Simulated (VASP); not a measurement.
# HW12C12N in VASP: single point with PBE+D3(BJ)

Aim: the single point of HW12C12N with PBE+D3(BJ).

Program: VASP 6.6.1. These are calculated values, not measurements. Logs are shortened: lines on timing, memory, paths and dates and some standing lists are left out, and cuts for length are marked.

### 1 The cell of the first run

The cell holds a slab with vacuum, 26 atoms: a = 5.699 Å, b = 5.699 Å, c = 18.996 Å, α = 90.00°, β = 90.00°, γ = 120.00°.

### 2 Single point, PBE+D3(BJ)

File INCAR:

```
SYSTEM = HW12C12N
PREC = Accurate
ENCUT = 520
EDIFF = 1E-7
ISMEAR = 0
SIGMA = 0.1
LREAL = Auto
LASPH = .True.
NELM = 60
ALGO = Normal
ISIF = 2
LWAVE = .False.
LCHARG = .False.
GGA = PE
IVDW = 12
NBANDS = 130
```

File KPOINTS:

```
regular mesh
0
Gamma
  3 3 1
  0 0 0
```

File POSCAR:

```
HW12C12N
1.0
    5.6990998360      0.0000000947      0.0000000000
   -2.8495498360      4.9355650947      0.0000000000
    0.0000000000      0.0000000000     18.9955250000
W C N H
12 12 1 1
Direct
    0.0000000100     -0.0000000100      0.0526439800
   -0.0004568936     -0.0009171153      0.2035602362
   -0.0002563516     -0.0005149234      0.3598806922
    0.0000000100      0.5000000200      0.0526439800
   -0.0004568936      0.5004602217      0.2035602362
   -0.0002563516      0.5002585717      0.3598806922
    0.5000000000      0.0000000000      0.0526439800
    0.5000019081      0.0000009540      0.2000446477
    0.5000025850      0.0000012925      0.3430617024
    0.5000000200      0.5000000100      0.0526439800
    0.5009229786      0.5004614893      0.2035605362
    0.5005142696      0.5002571348      0.3598826294
    0.3333333500      0.1666666600      0.1262984300
    0.3308714025      0.1691313314      0.2742946052
    0.3554966908      0.1445120323      0.4232759486
    0.3333333500      0.6666666900      0.1262984300
    0.3308714025      0.6617400712      0.2742946052
    0.3554966908      0.7109846585      0.4232759486
    0.8333333400      0.1666666700      0.1262984300
    0.8382609349      0.1691304675      0.2742933979
    0.7890229701      0.1445114850      0.4232758655
    0.8333333600      0.6666666800      0.1262984300
    0.8333377009      0.6666688505      0.2812377402
    0.8333455962      0.6666727981      0.4282176719
    0.5000038032      1.0000019016      0.4494673890
    0.8333455229      0.6666727615      0.4855367062
```

Potentials or basis: VASP PAW PBE potentials, release 64 (W_sv, C, N, H).

Run with:

```console
$ cat potpaw_PBE.64/W_sv/POTCAR potpaw_PBE.64/C/POTCAR potpaw_PBE.64/N/POTCAR potpaw_PBE.64/H/POTCAR > POTCAR
$ mpirun -np 1 vasp_std > vasp.out
```

OUTCAR:

```text
SYSTEM = HW12C12N
   PREC = Accurate
   ENCUT = 520
   EDIFF = 1E-7
   ISMEAR = 0
   LREAL = Auto
   LASPH = .True.
   NELM = 60
   ISIF = 2
   GGA = PE
   IVDW = 12
 IVDW          = 12

 ion  position               nearest neighbor table
   1  0.000  1.000  0.053-  22 2.16  13 2.16  19 2.16   4 2.85   7 2.85  10 2.85   7 2.85  10 2.85
                             4 2.85   2 2.87
   2  1.000  0.999  0.204-  20 2.12  14 2.12  22 2.20  13 2.21  19 2.21  23 2.21  11 2.84   5 2.84
                             8 2.85   8 2.85   5 2.86  11 2.86   1 2.87   3 2.97
   3  1.000  0.999  0.360-  24 2.09  21 2.14  15 2.14  23 2.22  14 2.31  20 2.31   6 2.85  12 2.85
                            12 2.85   6 2.85   9 2.87   9 2.87   2 2.97
   4  0.000  0.500  0.053-  22 2.16  16 2.16  19 2.16   1 2.85  10 2.85   7 2.85  10 2.85   7 2.85
                             1 2.85   5 2.87
   5  1.000  0.500  0.204-  20 2.12  17 2.12  22 2.20  16 2.21  19 2.21  23 2.21  11 2.84   2 2.84
                             8 2.85   8 2.85   2 2.86  11 2.86   4 2.87   6 2.97
   6  1.000  0.500  0.360-  24 2.09  21 2.14  18 2.14  23 2.22  17 2.31  20 2.31   3 2.85  12 2.85
                            12 2.85   3 2.85   9 2.87   9 2.87   5 2.97
   7  0.500  0.000  0.053-  13 2.16  16 2.16  19 2.16   8 2.80   1 2.85   4 2.85  10 2.85  10 2.85
                             1 2.85   4 2.85
   8  0.500  0.000  0.200-  19 2.16  16 2.16  13 2.16  20 2.19  17 2.19  14 2.19   9 2.72   7 2.80
                             5 2.85   2 2.85  11 2.85  11 2.85   2 2.85   5 2.85
   9  0.500  0.000  0.343-  25 2.02  15 2.09  18 2.09  21 2.09  17 2.12  14 2.12  20 2.12   8 2.72
[... 5 lines left out ...]
  12  0.501  0.500  0.360-  24 2.09  18 2.14  15 2.14  23 2.22  14 2.31  17 2.31   3 2.85   6 2.85
                             6 2.85   3 2.85   9 2.87   9 2.87  11 2.97
  13  0.333  0.167  0.126-   7 2.16   1 2.16  10 2.16   8 2.16   2 2.21  11 2.21
  14  0.331  0.169  0.274-   2 2.12  11 2.12   9 2.12   8 2.19   3 2.31  12 2.31
  15  0.355  0.145  0.423-  25 1.51   9 2.09  12 2.14   3 2.14
  16  0.333  0.667  0.126-   7 2.16   4 2.16  10 2.16   8 2.16   5 2.21  11 2.21
  17  0.331  0.662  0.274-   5 2.12  11 2.12   9 2.12   8 2.19   6 2.31  12 2.31
  18  0.355  0.711  0.423-  25 1.51   9 2.09  12 2.14   6 2.14
  19  0.833  0.167  0.126-   7 2.16   1 2.16   4 2.16   8 2.16   2 2.21   5 2.21
  20  0.838  0.169  0.274-   5 2.12   2 2.12   9 2.12   8 2.19   6 2.31   3 2.31
  21  0.789  0.145  0.423-  25 1.51   9 2.09   3 2.14   6 2.14
  22  0.833  0.667  0.126-   4 2.16   1 2.16  10 2.16  11 2.20   5 2.20   2 2.20
  23  0.833  0.667  0.281-  11 2.21   2 2.21   5 2.21   3 2.22   6 2.22  12 2.22
  24  0.833  0.667  0.428-  26 1.09   3 2.09   6 2.09  12 2.09
  25  0.500  0.000  0.449-  15 1.51  18 1.51  21 1.51   9 2.02
  26  0.833  0.667  0.486-  24 1.09

  LATTYP: Found a hexagonal cell.
 ALAT       =     5.6990998360
 C/A-ratio  =     3.3330746165

  Lattice vectors:

 A1 = (   5.6990998360,   0.0000000947,   0.0000000000)
 A2 = (  -2.8495498360,   4.9355650947,   0.0000000000)
 A3 = (   0.0000000000,   0.0000000000,  18.9955250000)

Analysis of symmetry for initial positions (statically):
=====================================================================
 Subroutine PRICEL returns:
 Original cell was already a primitive cell.

 Routine SETGRP: Setting up the symmetry group for a
 hexagonal supercell.

 Subroutine GETGRP returns: Found  2 space group operations
 (whereof  1 operations were pure point group operations)
 out of a pool of 24 trial point group operations.

The static configuration has the point symmetry C_1 .
 The point group associated with its full space group is C_1h.

Analysis of symmetry for dynamics (positions and initial velocities):
=====================================================================
 Subroutine PRICEL returns:
 Original cell was already a primitive cell.

 Routine SETGRP: Setting up the symmetry group for a
 hexagonal supercell.

 Subroutine GETGRP returns: Found  2 space group operations
 (whereof  1 operations were pure point group operations)
 out of a pool of 24 trial point group operations.

The dynamic configuration has the point symmetry C_1 .
 The point group associated with its full space group is C_1h.

 Subroutine INISYM returns: Found  2 space group operations
 (whereof  1 operations are pure point group operations),
 and found     1 'primitive' translations

----------------------------------------------------------------------------------------

                                     Primitive cell

  volume of cell :     534.3114

  direct lattice vectors                    reciprocal lattice vectors
     5.699099836  0.000000095  0.000000000     0.175466305  0.101305518  0.000000000
[... 71 lines left out ...]
 Generating k-lattice:

  Cartesian coordinates                     Fractional coordinates (reciprocal lattice)
     0.058488768  0.033768506  0.000000000     0.333333333 -0.000000000  0.000000000
    -0.000000001  0.067537014  0.000000000    -0.000000000  0.333333333  0.000000000
     0.000000000  0.000000000  0.052643978     0.000000000  0.000000000  1.000000000

  Length of vectors
     0.067537012  0.067537014  0.052643978

  Shift w.r.t. Gamma in fractional coordinates (k-lattice)
     0.000000000  0.000000000  0.000000000

 Subroutine IBZKPT returns following result:
 ===========================================

 Found      4 irreducible k-points:

 Following reciprocal coordinates:
            Coordinates               Weight
  0.000000  0.000000  0.000000      1.000000
  0.333333 -0.000000  0.000000      2.000000
  0.000000  0.333333  0.000000      4.000000
  0.333333  0.333333  0.000000      2.000000
   k-points           NKPTS =      4   k-points in BZ     NKDIM =      4   number of bands    NBANDS=    130
   number of dos      NEDOS =    301   number of ions     NIONS =     26
   total plane-waves  NPLWV = 254016
   dimension x,y,z NGX =    42 NGY =   42 NGZ =  144
   dimension x,y,z NGXF=    84 NGYF=   84 NGZF=  288
   ions per type =              12  12   1   1
   NGX,Y,Z   is equivalent  to a cutoff of  12.25, 12.25, 12.60 a.u.
   NGXF,Y,Z  is equivalent  to a cutoff of  24.50, 24.50, 25.21 a.u.
 SYSTEM =  HW12C12N
   PREC   = accura    normal or accurate (medium, high low for compatibility)
   ISTART =      0    job   : 0-new  1-cont  2-samecut
   ICHARG =      2    charge: 1-file 2-atom 10-const
   ISPIN  =      1    spin polarized calculation?
   LNONCOLLINEAR =      F non collinear calculations
   LSORBIT =      F    spin-orbit coupling
   LASPH  =      T    aspherical Exc in radial PAW
   ENCUT  =  520.0 eV  38.22 Ry    6.18 a.u.  10.60 10.60 35.32*2*pi/ulx,y,z
   NELM   =     60;   NELMIN=  2; NELMDL= -5     # of ELM steps
   EDIFF  = 0.1E-06   stopping-criterion for ELM
   LREAL  =      T    real-space projection
   EDIFFG = 0.1E-05   stopping-criterion for IOM
   NSW    =      0    number of steps for IOM
   IBRION =     -1    ionic relax: 0-MD 1-quasi-New 2-CG
   NFREE  =      0    steps in history (QN), initial steepest desc. (CG)
   ISIF   =      2    stress and relaxation
   ISYM   =      2    0-nonsym 1-usesym 2-fastsym
   POTIM  = 0.5000    time-step for ionic-motion
   TEBEG  =    0.0;   TEEND  =   0.0 temperature during run
   PSTRESS=    0.0 pullay stress
   NELECT =     222.0000    total number of electrons
   NUPDOWN=      -1.0000    fix difference up-down
   EMIN   =  10.00;   EMAX   =-10.00  energy-range for DOS
   EFERMI =   0.00;   METHOD = LEGACY
   ISMEAR =     0;   SIGMA  =   0.10  broadening in eV -4-tet -1-fermi 0-gaus
   EFERMI_NEDOS =   21; number of points for ismear=-14 and -15
   IALGO  =     38    algorithm
   IMIX   =      4    mixing-type and parameters
     AMIX     =   0.40;   BMIX     =  1.00
     AMIX_MAG =   1.60;   BMIX_MAG =  1.00
  volume/ion in A,a.u.               =      20.55       138.68
  Fermi-wavevector in a.u.,A,eV,Ry     =   1.221596  2.308482 20.303937  1.492297
  Thomas-Fermi vector in A             =   2.356773
   LORBIT       =      0    0 simple, 1 ext, 2 COOP (PROOUT), +10 PAW based schemes
   GGA     = PE    functional components
   LHFCALC =     F    Hartree Fock is set to
   AEXX    =    0.0000 exact exchange contribution
   IVDW    =    12    specifies the selected vdW correction
   LEPSILON=     F    determine dielectric tensor
   LRPA    =     F    only Hartree local field effects (RPA)
 non-spin polarized calculation
 Gauss-broadening in eV      SIGMA  =   0.10
  energy-cutoff  :      520.00
  volume of cell :      534.31
 maximum number of plane-waves:     14406
 NGX is ok and might be reduce to    42

 number of electron     222.0000025 magnetization

 Free energy of the ion-electron system (eV)
  ---------------------------------------------------
  ext. energy  EPLUGINS =         0.00000000
  ---------------------------------------------------
  free energy    TOTEN  =      -266.01375809 eV

  energy without entropy =     -265.95247414  energy(sigma->0) =     -265.98311612

 E-fermi :   2.4030     XC(G=0):  -7.5791

 val. band max:        2.3417371958   @ k =   0.0000   0.3333   0.0000
 cond. band min:       2.4918391731   @ k =   0.3333   0.3333   0.0000
 fundamental gap:      0.1501019773
 Fermi energy:         2.4029896152

 k-point     1 :       0.0000    0.0000    0.0000
  band No.  band energies     occupation
      1     -71.4164      2.00000
      2     -71.3836      2.00000
      3     -71.3518      2.00000
      4     -71.3518      2.00000
      5     -71.3203      2.00000
      6     -71.3095      2.00000
[... 493 lines left out ...]
    122       4.8549      0.00000
    123       5.0647      0.00000
 [bands above 123 left out]

------------------------ aborting loop because EDIFF is reached ----------------------------------------

 Edisp (eV)   -8.61951

 E8    (eV) :    -4.0328

  FORCE on cell =-STRESS in cart. coord.  units (eV):
  Direction    XX          YY          ZZ          XY          YZ          ZX
  --------------------------------------------------------------------------------------
  -------------------------------------------------------------------------------------
  Total      12.18595    12.18667    -1.37705    -0.00063    -0.00052    -0.00091
  in kB      36.54057    36.54276    -4.12921    -0.00189    -0.00157    -0.00271
  external pressure =       22.98 kB  Pullay stress =        0.00 kB

 VOLUME and BASIS-vectors are now :
 -----------------------------------------------------------------------------
  energy-cutoff  :      520.00
  volume of cell :      534.31
      direct lattice vectors                 reciprocal lattice vectors
     5.699099836  0.000000095  0.000000000     0.175466305  0.101305518  0.000000000
    -2.849549836  4.935565095  0.000000000    -0.000000003  0.202611043  0.000000000
     0.000000000  0.000000000 18.995525000     0.000000000  0.000000000  0.052643978

 POSITION                                       TOTAL-FORCE (eV/Angst)
 -----------------------------------------------------------------------------------
     -2.84955      4.93557      1.00000         0.000006     -0.014919      0.614676
      2.84956      4.93104      3.86673         0.000023     -0.002780     -0.006016
      2.84956      4.93302      6.83612         0.000065      0.008843      0.001650
     -1.42477      2.46778      1.00000        -0.012917      0.007465      0.614676
      4.27041      2.47005      3.86673        -0.002396      0.001409     -0.006016
      4.27213      2.46906      6.83612         0.007691     -0.004365      0.001650
[... 18 lines left out ...]
      2.84957      0.00001      8.53787         0.000064      0.000037      0.135109
      2.84960      3.29041      9.22302        -0.000049     -0.000028      0.012873
 -----------------------------------------------------------------------------------
    total drift:                                0.000341      0.000197      0.033201

  FREE ENERGIE OF THE ION-ELECTRON SYSTEM (eV)
  ---------------------------------------------------
  free  energy   TOTEN  =      -274.6332712517 eV

  energy  without entropy=     -274.5719872993  energy(sigma->0) =     -274.60262928
```

It took 9.3 min on 1 thread of Intel Xeon 6975P-C (Granite Rapids), shared host; peak memory 0.65 GiB.

What came out:

```yaml
Free_energy: -274.6333 eV
Largest_force: 0.615 eV/Å
Band_gap_on_the_k_mesh: zero (bands 111 and 112 overlap by 0.83 eV)
Dispersion_energy_per_atom: -0.332 eV
```

Forces on the atoms (eV/Å):
```
W    0.000 -0.015  0.615
W    0.000 -0.003 -0.006
W    0.000  0.009  0.002
W   -0.013  0.007  0.615
W   -0.002  0.001 -0.006
W    0.008 -0.004  0.002
W    0.000  0.000  0.128
W    0.000  0.000  0.002
W    0.000  0.000 -0.130
W    0.013  0.007  0.615
W    0.002  0.001 -0.006
W   -0.007 -0.004  0.001
C   -0.213  0.123 -0.549
C   -0.017  0.010  0.007
C   -0.056  0.032  0.059
C    0.000 -0.246 -0.549
C    0.000 -0.019  0.007
C    0.000 -0.064  0.059
C    0.213  0.123 -0.549
C    0.017  0.010  0.008
C    0.055  0.032  0.059
C    0.000  0.000 -0.556
C    0.000  0.000 -0.008
C    0.000  0.000  0.031
N    0.000  0.000  0.135
H    0.000  0.000  0.013
```

Caveat: the k points lie up to 0.42 Å⁻¹ apart, too coarse for converged energies and pressures of a metal; there is no dipole correction, which matters where the two faces differ; spin-orbit coupling is left out, which moves the levels of the heavy elements.

The gap in the log of VASP goes by the Fermi energy; the results here count the filled bands.